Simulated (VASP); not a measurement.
# Be (Fd-3m) in VASP: further runs, part 2 of 2

VASP 6.6.1.

## 4. Electric field gradients, PBE (volume scaled by 1.02)

INCAR

```
SYSTEM = Be
  ALGO = Normal
  EDIFF = 1E-8
  ENCUT = 520
  GGA = PE
  ISIF = 2
  ISMEAR = -1
  LASPH = .True.
  LCHARG = .False.
  LEFG = .True.
  LREAL = .False.
  LWAVE = .False.
  NBANDS = 9
  NELM = 100
  PREC = Accurate
  SIGMA = 0.08
```

KPOINTS

```
k-points
0
Gamma
  13 13 13
  0 0 0
```

POSCAR

```
Be
1.0
    0.0000000000      2.4646760917      2.4646760917
    2.4646760917      0.0000000000      2.4646760917
    2.4646760917      2.4646760917      0.0000000000
Be
2
Direct
    0.0000000000      0.0000000000      0.0000000000
    0.2500000000      0.2500000000      0.2500000000
```

Potentials or basis: VASP PAW PBE potentials, release 64 (Be).

Started as:

```
> cat potpaw_PBE.64/Be/POTCAR > POTCAR
> mpirun -np 1 vasp_std > vasp.out
```

OUTCAR:

```text
SYSTEM = Be
   EDIFF = 1E-8
   ENCUT = 520
   GGA = PE
   ISIF = 2
   ISMEAR = -1
   LASPH = .True.
   LREAL = .False.
   NELM = 100
   PREC = Accurate

 ion  position               nearest neighbor table
   1  0.000  0.000  0.000-   2 2.13   2 2.13   2 2.13   2 2.13
   2  0.250  0.250  0.250-   1 2.13   1 2.13   1 2.13   1 2.13

  LATTYP: Found a face centered cubic cell.
 ALAT       =     4.9293521834

  Lattice vectors:

 A1 = (   0.0000000000,   2.4646760917,   2.4646760917)
 A2 = (   2.4646760917,   0.0000000000,   2.4646760917)
 A3 = (   2.4646760917,   2.4646760917,   0.0000000000)

Analysis of symmetry for initial positions (statically):
=====================================================================
 Subroutine PRICEL returns:
 Original cell was already a primitive cell.

 Routine SETGRP: Setting up the symmetry group for a
 face centered cubic supercell.

 Subroutine GETGRP returns: Found 48 space group operations
 (whereof 24 operations were pure point group operations)
 out of a pool of 48 trial point group operations.

The static configuration has the point symmetry T_d .
 The point group associated with its full space group is O_h .

Analysis of symmetry for dynamics (positions and initial velocities):
=====================================================================
 Subroutine PRICEL returns:
 Original cell was already a primitive cell.

 Routine SETGRP: Setting up the symmetry group for a
 face centered cubic supercell.

 Subroutine GETGRP returns: Found 48 space group operations
 (whereof 24 operations were pure point group operations)
 out of a pool of 48 trial point group operations.
[... 434 lines left out ...]
  band No.  band energies     occupation
      1      -2.7448      2.00000
      2      -0.1904      2.00000
      3       3.7728      0.00000
      4       3.9083      0.00000
      5       9.1846      0.00000
      6      11.6155      0.00000
      7      12.4124      0.00000
      8      13.6905      0.00000
      9      16.6177      0.00000

 [... further k-points ...]

------------------------ aborting loop because EDIFF is reached ----------------------------------------

  FORCE on cell =-STRESS in cart. coord.  units (eV):
  Direction    XX          YY          ZZ          XY          YZ          ZX
  --------------------------------------------------------------------------------------
  -------------------------------------------------------------------------------------
  Total       -0.1535134     -0.1535134     -0.1535134     -0.0000000      0.0000000     -0.0000000
  in kB       -8.2138584     -8.2138584     -8.2138584     -0.0000000      0.0000000     -0.0000000
  external PRESSURE =      -8.2138584 kB  Pullay stress =       0.0000000 kB

 VOLUME and BASIS-vectors are now :
 -----------------------------------------------------------------------------
  energy-cutoff  :      520.00
  volume of cell :       29.94
      direct lattice vectors                 reciprocal lattice vectors
     0.000000000  2.464676092  2.464676092    -0.202866414  0.202866414  0.202866414
     2.464676092  0.000000000  2.464676092     0.202866414 -0.202866414  0.202866414
     2.464676092  2.464676092  0.000000000     0.202866414  0.202866414 -0.202866414

 POSITION                                       TOTAL-FORCE (eV/Angst)
 -----------------------------------------------------------------------------------
      0.00000      0.00000      0.00000         0.000000     -0.000000      0.000000
      1.23234      1.23234      1.23234        -0.000000      0.000000     -0.000000
 -----------------------------------------------------------------------------------
    total drift:                                0.000000      0.000000     -0.000000

  FREE ENERGIE OF THE ION-ELECTRON SYSTEM (eV)
  ---------------------------------------------------
  free  energy   TOTEN  =        -4.2739857022 eV

  energy  without entropy=       -4.2563626609  energy(sigma->0) =       -4.26517418

 Electric field gradients (V/A^2)
---------------------------------------------------------------------
 ion       V_xx      V_yy      V_zz      V_xy      V_xz      V_yz
---------------------------------------------------------------------
   1       0.000    -0.000    -0.000     0.000     0.000     0.000
   2       0.000    -0.000    -0.000     0.000     0.000     0.000
---------------------------------------------------------------------

 Electric field gradients after diagonalization (V/A^2)
 (convention: |V_zz| > |V_xx| > |V_yy|)
----------------------------------------------------------------------
 ion       V_xx      V_yy      V_zz     asymmetry (V_yy - V_xx)/ V_zz
----------------------------------------------------------------------
   1      -0.000    -0.000     0.000       0.000
   2      -0.000    -0.000     0.000       0.000
----------------------------------------------------------------------

           NMR quadrupolar parameters

 Cq : quadrupolar parameter    Cq=e*Q*V_zz/h
 eta: asymmetry parameters     (V_yy - V_xx)/ V_zz
 Q  : nuclear electric quadrupole moment in mb (millibarn)
----------------------------------------------------------------------
 ion       Cq(MHz)       eta       Q (mb)
----------------------------------------------------------------------
   1       0.000       0.000       1.000
   2       0.000       0.000       1.000
----------------------------------------------------------------------
```

OSZICAR:

```text
N       E                     dE             d eps       ncg     rms          rms(c)
DAV:   1    -0.728651275864E+00   -0.72865E+00   -0.15869E+03  1512   0.338E+02
DAV:   2    -0.424500475900E+01   -0.35164E+01   -0.33960E+01  2220   0.379E+01
DAV:   3    -0.430465953604E+01   -0.59655E-01   -0.59217E-01  1863   0.379E+00
DAV:   4    -0.430476585787E+01   -0.10632E-03   -0.10631E-03  2093   0.176E-01
DAV:   5    -0.430476590314E+01   -0.45276E-07   -0.45315E-07  1865   0.355E-03    0.805E-01
DAV:   6    -0.428314664166E+01    0.21619E-01   -0.64165E-03  2154   0.498E-01    0.485E-01
DAV:   7    -0.427397107062E+01    0.91756E-02   -0.10221E-02  2237   0.601E-01    0.266E-02
DAV:   8    -0.427398897994E+01   -0.17909E-04   -0.11111E-04  1724   0.622E-02    0.929E-03
DAV:   9    -0.427398589738E+01    0.30826E-05   -0.86199E-06  1807   0.221E-02    0.196E-03
DAV:  10    -0.427398570403E+01    0.19335E-06   -0.19025E-07  1970   0.326E-03    0.414E-04
DAV:  11    -0.427398570220E+01    0.18266E-08   -0.16808E-08  1906   0.691E-04
   1 F= -.42739857E+01 E0= -.42651742E+01  d E =-.176230E-01
```

Run time: 42 s. Hardware: 1 thread of AMD EPYC 7R13, shared host; peak memory 0.13 GiB.

What came out:

```yaml
Free_energy: -4.2740 eV
Pressure: -0.8 GPa
Band_gap_on_the_k_mesh: zero (band 2 reaches 6.38 eV, above the bottom of band 3 at 0.39 eV)
```

Caveat: without QUAD_EFG the Cq values of the log hold for a quadrupole moment of 1 mb, not for the nuclei.

## 5. Summary

```tsv
cell	gap on the mesh (eV)	pressure (GPa)
a = 3.463 Å, angles 60.0°, 2 atoms	none	0.0
a = 3.439 Å, angles 60.0°, 2 atoms	none	0.9
a = 3.486 Å, angles 60.0°, 2 atoms	none	-0.8
```

Alike in all rows: task electric field gradients; level PBE; potentials or basis VASP PAW PBE potentials, release 64 (Be); no spin polarisation; k mesh 13 × 13 × 13; cutoff (eV) 520; smearing fermi-dirac 0.08 eV.

Absolute energies hang on the potentials; compare differences alone.
